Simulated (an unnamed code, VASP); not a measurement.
**GaAs in VASP and in the unnamed code**

```xyz
2
Lattice="0.0000 2.8016 2.8016 2.8016 0.0000 2.8016 2.8016 2.8016 0.0000" Properties=species:S:1:pos:R:3 pbc="T T T"
Ga    0.0000    0.0000    0.0000
As    4.2024    4.2024    4.2024
```

Alike in both runs: functional LDA; k mesh 10 × 10 × 10; occupations gaussian, width 0.02 eV; no spin polarisation.

The unnamed code relaxed the structure, and its values are those at the end. VASP's run is a single point on that final structure, the one shown.

```csv
,VASP,unnamed code
version,VASP 6.6.1,unnamed code
potentials or method,"VASP PAW LDA potentials, release 64 (Ga_d, As), cutoff 520 eV","scalar-relativistic, plane waves, PAW"
valence electrons in the cell,18,28
```

The unnamed code gave:

| Property | Result |
| --- | --- |
| gap on the k mesh at the Fermi level (eV) | 0.49 |
| least direct gap on the mesh (eV) | 0.49 |
| pressure (GPa) | 0.0 |

Task: What did VASP give for the same quantities?

Result: gap on the k mesh at the Fermi level (eV): 0.54; least direct gap on the mesh (eV): 0.54; pressure (GPa): 0.3.

LDA's correlation is that of Perdew and Zunger in VASP and of Perdew and Wang (1992) in the unnamed code. VASP's potentials hold 18 valence electrons a cell and the unnamed code's 28, so a difference there can come from the potentials and not from the codes.

Time and hardware:

|  | VASP | unnamed code |
| --- | --- | --- |
| wall time | not given | 2.7 s |
| run on | 1 core | 4 threads |
| processor | Intel Xeon Platinum 8259CL (Skylake/Cascade Lake) | Arm Neoverse V2 |
| launch command | `mpirun -np 1 vasp_std > vasp.out` | `dft run input.yaml --threads 4 --pin off --max-ram 10240MiB --backend cpu --events-out ev --progress --plain --runs-dir out` |

Each run was timed once on a shared host, so it is rough. The unnamed code's time covers its whole relaxation, of 2 steps. The unnamed code was a development build. These times show the scale of the cost.
